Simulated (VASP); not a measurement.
# SiO2: relaxation of cell and atoms with PBE

Crystal: SiO2.

```
Si O
1.0
     5.02076    0.00000    0.00000
    -2.51038    4.34811    0.00000
     0.00000    0.00000    5.50971
Si O
3 6
Cartesian
  2.3928 0.0000 1.8366
  -1.1964 2.0722 3.6731
  1.3140 2.2759 0.0000
  1.4392 1.1116 1.1314
  3.3384 0.6906 2.9679
  2.7535 2.5459 4.8045
  0.2431 1.8022 4.3783
  -1.0711 3.2365 2.5418
  0.8281 3.6575 0.7052
```

```json
{
 "Program": "VASP 6.6.1",
 "Task": "relaxation of cell and atoms",
 "Functional": "PBE",
 "Potentials or basis": "VASP PAW PBE potentials, release 64 (Si, O)",
 "Cutoff": "600 eV",
 "k mesh": "6 × 6 × 4",
 "Occupations": "gaussian, width 0.01 eV",
 "Spin": "no spin polarisation",
 "Dipole correction": "no",
 "Further INCAR settings": "ALGO = Normal; EDIFF = 1e-07; IBRION = 2; EDIFFG = -0.001; NSW = 80; ISIF = 3"
}
```

* Relaxed volume: 13.34 Å³/atom
* Relaxed cell: a = 5.017 Å, b = 5.017 Å, c = 5.508 Å, α = 90.00°, β = 90.00°, γ = 120.00°
* Space group after relaxing (to 0.1 Å): P3_121 (No. 152)
* Energy gained by relaxing: 0.0 meV/atom
* Ionic steps: 27
* Pressure after relaxing: 0.0 GPa
* Band gap on the k mesh: 5.69 eV (least direct gap 6.02 eV)

Step by step:
| step | energy change (eV) | largest force (eV/Å) | pressure (GPa) | volume (Å³) |
| --- | --- | --- | --- | --- |
| 1 | 0.0000 | 0.0128 | -0.14 | 120.28 |
| 2 | 0.0000 | 0.0135 | 0.20 | 120.08 |
| 3 | -0.0001 | 0.0064 | 0.02 | 120.19 |
| 4 | -0.0001 | 0.0064 | 0.02 | 120.19 |
| 5 | -0.0001 | 0.0073 | 0.01 | 120.20 |
| 6 | -0.0001 | 0.0090 | 0.01 | 120.21 |
| 7 | -0.0001 | 0.0020 | 0.00 | 120.22 |
| 8 | -0.0001 | 0.0020 | 0.00 | 120.22 |
| 9 | -0.0001 | 0.0019 | 0.00 | 120.22 |
| 10 | -0.0001 | 0.0018 | 0.00 | 120.21 |
| 11 | -0.0001 | 0.0016 | 0.00 | 120.21 |
| 12 | -0.0001 | 0.0019 | 0.00 | 120.20 |
| 13 | -0.0001 | 0.0017 | 0.00 | 120.19 |
| 14 | -0.0001 | 0.0013 | -0.01 | 120.18 |
| 15 | -0.0001 | 0.0012 | -0.01 | 120.16 |
| 16 | -0.0001 | 0.0038 | -0.02 | 120.11 |
| 17 | -0.0001 | 0.0034 | -0.01 | 120.10 |
| 18 | -0.0001 | 0.0031 | 0.01 | 120.07 |
| 19 | -0.0001 | 0.0031 | 0.01 | 120.08 |
| 20 | -0.0001 | 0.0026 | 0.01 | 120.08 |
| 21 | -0.0001 | 0.0026 | 0.01 | 120.07 |
| 22 | -0.0001 | 0.0070 | 0.02 | 120.06 |
| 23 | -0.0001 | 0.0038 | 0.01 | 120.07 |
| 24 | -0.0001 | 0.0032 | 0.01 | 120.07 |
| 25 | -0.0001 | 0.0017 | 0.01 | 120.07 |
| 26 | -0.0001 | 0.0017 | 0.00 | 120.07 |
| 27 | -0.0001 | 0.0008 | 0.00 | 120.07 |

Final structure:
```
Si O
1.0
     5.01707    0.00000    0.00000
    -2.50853    4.34491    0.00000
     0.00000    0.00000    5.50812
Si O
3 6
Cartesian
  2.3885 0.0000 1.8360
  -1.1942 2.0685 3.6721
  1.3143 2.2764 0.0000
  1.4368 1.1142 1.1334
  3.3338 0.6872 2.9694
  2.7550 2.5435 4.8055
  0.2465 1.8014 4.3747
  -1.0717 3.2307 2.5387
  0.8252 3.6577 0.7026
```

Levels at points of the mesh, in eV from the valence-band top:
```
           k point  band 22  band 23  band 24  band 25  band 26  band 27
(0.00, 0.00, 0.00)    -0.51    -0.33    -0.33     5.69     9.08     9.08
(0.50, 0.00, 0.00)    -0.80    -0.26    -0.01     7.85     8.63     9.45
(0.00, 0.00, 0.50)    -0.13    -0.13    -0.12     7.59     7.59     8.79
(0.50, 0.00, 0.50)    -0.76    -0.60    -0.21     8.40     8.96     9.41
```

It took 20 min on 1 thread of Oxide Virtual Turin-like Processor, with other jobs on the host, peak memory 0.27 GiB.

A k mesh can miss the band edges.
